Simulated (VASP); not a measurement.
Set up this calculation in VASP 6.6.1, as the native input.

* Task: single point
* Functional: PBE
* Potentials or basis: VASP PAW PBE potentials, release 64 (Hf_pv)
* Cutoff: 520 eV
* k mesh: 15 × 15 × 4
* Occupations: fermi-dirac, width 0.1 eV
* Spin: no spin polarisation
* Dipole correction: no
* Further INCAR settings: ALGO = Normal; EDIFF = 1e-07; NBANDS = 28

The structure of Hf lies in POSCAR:

```
Hf
1.0
    3.3229011373      0.0000000000      0.0000000000
   -1.6614505686      2.8777167992      0.0000000000
    0.0000000000      0.0000000000     10.6276451243
Hf
4
Direct
    1.0000000000      1.0000000000      1.0000000000
    1.0000000000      1.0000000000      0.5000000000
    0.3333333333      0.6666666667      0.2500000000
    0.6666666667      0.3333333333      0.7500000000
```

One way to write it, as run:

INCAR

```
SYSTEM = Hf
PREC = Accurate
ENCUT = 520
EDIFF = 1E-7
ISMEAR = -1
SIGMA = 0.1
LREAL = .FALSE.
LASPH = .TRUE.
NELM = 60
ALGO = Normal
ISIF = 2
LWAVE = .FALSE.
LCHARG = .FALSE.
GGA = PE
NBANDS = 28
```

KPOINTS

```
Automatic mesh
0
G
  15 15 4
  0 0 0
```

Potentials or basis: VASP PAW PBE potentials, release 64 (Hf_pv).

The run is started by

```sh
$ cat potpaw_PBE.64/Hf_pv/POTCAR > POTCAR
$ mpirun -np 1 vasp_std > vasp.out
```

Results of the run:

| Property | Result |
| --- | --- |
| Pressure | -10.2 GPa |
| Band gap on the k mesh | zero (bands 20 and 21 overlap by 1.53 eV) |

Caveat: the cell stands under tension; spin-orbit coupling is left out, which moves the levels of the heavy elements.

Run time: 4.6 min on 1 thread of Oxide Virtual Turin-like Processor (shared host), peak memory 0.3 GiB.
